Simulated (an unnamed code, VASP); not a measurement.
**Nb in VASP and in the unnamed code**

The input INCAR:

```
PREC     = Accurate       # precision mode
ENCUT    = 520            # plane-wave cutoff, eV
EDIFF    = 1E-6           # SCF threshold, eV
ISMEAR   = -1             # smearing method
SIGMA    = 0.1            # smearing width, eV
LREAL    = False          # projectors in reciprocal space
LASPH    = True           # aspherical terms in the spheres
NELM     = 100            # most SCF steps
ALGO     = Normal         # electronic algorithm
ISIF     = 2              # what is computed and relaxed
LWAVE    = False          # write WAVECAR
LCHARG   = False          # write CHGCAR
NBANDS   = 34             # bands
```

KPOINTS

```
regular mesh
0
Gamma
  15 15 4
```

The input POSCAR:

```
Nb
1.0
    2.7662400301      0.0000000000      0.0000000000
   -1.3831200150      2.3956341390      0.0000000000
    0.0000000000      0.0000000000     10.2239457328
Nb
4
Direct
    0.0000000000      1.0000000000      0.0000000000
    0.0000000000      1.0000000000      0.5000000000
    0.3333333333      0.6666666667      0.2500000000
    0.6666666667      0.3333333333      0.7500000000
```

Input for the unnamed code:

```yaml
crystal:
  lattice:
    - [2.7662400301, 0.0, 0.0]
    - [-1.383120015, 2.395634139, 0.0]
    - [0.0, 0.0, 10.2239457328]
  atoms:
    - { symbol: Nb, position: [0.0, 1.0, 0.0] }
    - { symbol: Nb, position: [0.0, 1.0, 0.5] }
    - { symbol: Nb, position: [0.3333333333, 0.6666666667, 0.25] }
    - { symbol: Nb, position: [0.6666666667, 0.3333333333, 0.75] }
hamiltonian:
  xc: lda
  pseudopotentials:
    kind: paw
    paw:
      Nb: "pseudopotentials/Nb.paw"
basis:
  ecutwfc: 420
  fft_grid_basis: typed
kpoints:
  mp_grid: { grid: [15, 15, 4], shift: [0, 0, 0] }
magnetization:
  spin_polarized: false
scf:
  occupations: { method: fermi_dirac, width: 0.1 }
  lower_state_search: "off"
output:
  stress: true
  write_density: true
  write_potential: true
  elf: true
  volumetric_format: npy
```

Alike in both runs: task single point; functional LDA; k mesh 15 × 15 × 4; occupations fermi-dirac, width 0.1 eV; no spin polarisation.

```csv
,VASP,unnamed code
version,VASP 6.6.1,unnamed code
potentials or method,"VASP PAW LDA potentials, release 64 (Nb_sv)","plane waves (420 eV) with PAW, scalar-relativistic"
plane-wave cutoff (eV),520,420
valence electrons in the cell,52,52
```

```tsv
	VASP	unnamed code	unnamed code less VASP
pressure (GPa)	7.9	8.0	+0.10
traceless stress, the component that is largest in VASP (GPa)	-0.34	-0.36	-0.020
```

The unnamed code warns that its potentials were made for another functional, while VASP's fit it. LDA's correlation is that of Perdew and Zunger in VASP and of Perdew and Wang (1992) in the unnamed code.
